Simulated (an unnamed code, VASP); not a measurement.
**Si64O in VASP and in the unnamed code**

```
Si O
1.0
    10.86200    0.00000    0.00000
     0.00000   10.86200    0.00000
     0.00000    0.00000   10.86200
Si O
64 1
Cartesian
  10.8569 0.0046 0.0046
  0.0323 0.0411 5.4210
  0.0323 5.4210 0.0411
  10.8481 5.4394 5.4394
  5.4321 10.8358 10.8358
  5.4235 0.0061 5.4312
  5.4235 5.4312 0.0061
  5.2343 5.1788 5.1788
  10.8416 2.7143 2.7143
  10.8396 2.7292 8.1239
  10.8396 8.1239 2.7292
  0.0300 8.1717 8.1717
  5.3820 2.5952 2.5952
  5.4372 2.7372 8.1346
  5.4372 8.1346 2.7372
  5.4197 8.1739 8.1739
  2.6966 10.8359 2.7049
  2.7256 0.0112 8.1411
  2.6810 5.4077 2.6899
  2.7048 5.4333 8.1410
  8.1406 0.0014 2.7309
  8.1505 0.0273 8.1580
  8.1057 5.4218 2.7389
  8.2562 5.4778 8.2821
  2.6966 2.7049 10.8359
  2.6810 2.6899 5.4077
  2.7256 8.1411 0.0112
  2.7048 8.1410 5.4333
  8.1406 2.7309 0.0014
  8.1057 2.7389 5.4218
  8.1505 8.1580 0.0273
  8.2562 8.2821 5.4778
  1.3500 1.3594 1.3594
  1.3587 1.3680 6.7914
  1.3587 6.7914 1.3680
  1.3469 6.7950 6.7950
  6.8027 1.3004 1.3004
  6.7825 1.3635 6.7869
  6.7825 6.7869 1.3635
  7.0595 7.0066 7.0066
  1.3295 4.0725 4.0725
  1.3419 4.0738 9.4910
  1.3419 9.4910 4.0738
  1.3854 9.5235 9.5235
  6.7224 3.9184 3.9184
  6.7924 4.0994 9.5052
  6.7924 9.5052 4.0994
  6.8055 9.5052 9.5052
  4.0489 1.3295 4.0573
  4.0897 1.3653 9.4945
  4.0048 6.7807 4.0251
  4.0713 6.7812 9.5039
  9.4883 1.3750 4.0900
  9.5063 1.3800 9.5134
  9.4677 6.7919 4.1066
  9.5905 6.8281 9.5985
  4.0489 4.0573 1.3295
  4.0048 4.0251 6.7807
  4.0897 9.4945 1.3653
  4.0713 9.5039 6.7812
  9.4883 4.0900 1.3750
  9.4677 4.1066 6.7919
  9.5063 9.5134 1.3800
  9.5905 9.5985 6.8281
  6.4815 5.9249 5.9249
```

Alike in both runs: task single point; functional HSE06; k mesh 1 × 1 × 1; no spin polarisation.

|  | VASP | unnamed code |
| --- | --- | --- |
| version | VASP 6.6.1 | unnamed code |
| potentials or method | VASP PAW PBE potentials, release 64 (Si, O) | scalar-relativistic, plane waves, PAW |
| plane-wave cutoff (eV) | 520 | 420 |
| occupations | gaussian, width 0.01 eV | fixed |
| valence electrons in the cell | 262 | 262 |

|  | VASP | unnamed code | unnamed code less VASP |
| --- | --- | --- | --- |
| gap on the k mesh at the Fermi level (eV) | 1.23 | 1.21 | -0.020 |
| rms of the force components (eV/Å) | 0.038 | 0.041 | +0.0026 |

Atom by atom the forces differ by 0.005 eV/Å (rms over components).

The k mesh is coarse, so the values compare programs but aren't converged.

Time and hardware:

|  | VASP | unnamed code |
| --- | --- | --- |
| wall time | not given | 67 s |
| run on | 4 cores (one MPI rank each) | 8 threads |
| processor | Intel Xeon Platinum 8259CL (Skylake/Cascade Lake) | Intel Xeon Platinum 8259CL (Skylake/Cascade Lake) |
| launch command | `mpirun -np 4 vasp_gam > vasp.out` | `dft run input.yaml --threads 8 --pin off --max-ram 18432MiB --backend cpu --events-out ev --progress --plain --runs-dir out` |

Each run was timed once on a host shared with other jobs, which can slow it. A run may also have computed things that aren't shown. The unnamed code was a development build. These times show the scale of the cost.
